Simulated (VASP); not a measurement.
Crystal: AgAu.

```
Ag Au
1.0
     2.93517    0.00000    0.00000
    -1.46758    2.54193    0.00000
     0.00000    0.00000    4.69691
Ag Au
1 1
Direct
  0.00000 0.00000 0.50000
  0.66667 0.33333 0.00000
```

| Quantity | Value |
| --- | --- |
| Program | VASP 6.6.1 |
| Task | relaxation of volume and atoms at fixed shape |
| Functional | LDA |
| Potentials or basis | VASP PAW LDA potentials, release 64 (Ag, Au) |
| Cutoff | 500 eV |
| k mesh | 10 × 10 × 6 |
| Occupations | methfessel-paxton, width 0.05 eV |
| Spin | no spin polarisation |

At the start: pressure -9.1 GPa; volume 17.52 Å³/atom.

Task: How do energy, volume and symmetry change on relaxing?

Result: Over 4 steps the energy falls by 35.9 meV/atom and the volume is 16.35 Å³/atom (-6.7 %); space group P-6m2 (No. 187, to 0.1 Å) before and after.

The path:
| step | energy change (eV) | largest force (eV/Å) | pressure (GPa) | volume (Å³) |
| --- | --- | --- | --- | --- |
| 1 | 0.0000 | 0.0000 | -9.06 | 35.04 |
| 2 | 0.0394 | 0.0000 | 15.87 | 30.25 |
| 3 | -0.0717 | 0.0000 | -0.20 | 32.74 |
| 4 | -0.0718 | 0.0000 | 0.02 | 32.70 |

Final structure:
```
Ag Au
1.0
     2.86820    0.00000    0.00000
    -1.43410    2.48393    0.00000
     0.00000    0.00000    4.58974
Ag Au
1 1
Cartesian
  2.8682 0.0000 2.2949
  1.4341 0.8280 0.0000
```

The LDA cell relaxation behind this (2 atoms in its input) took 34 s of wall time on one MPI rank of Intel Xeon 8481C. The command was `mpirun -np 1 vasp_std > vasp.out`. The host was shared, so the time is rough.
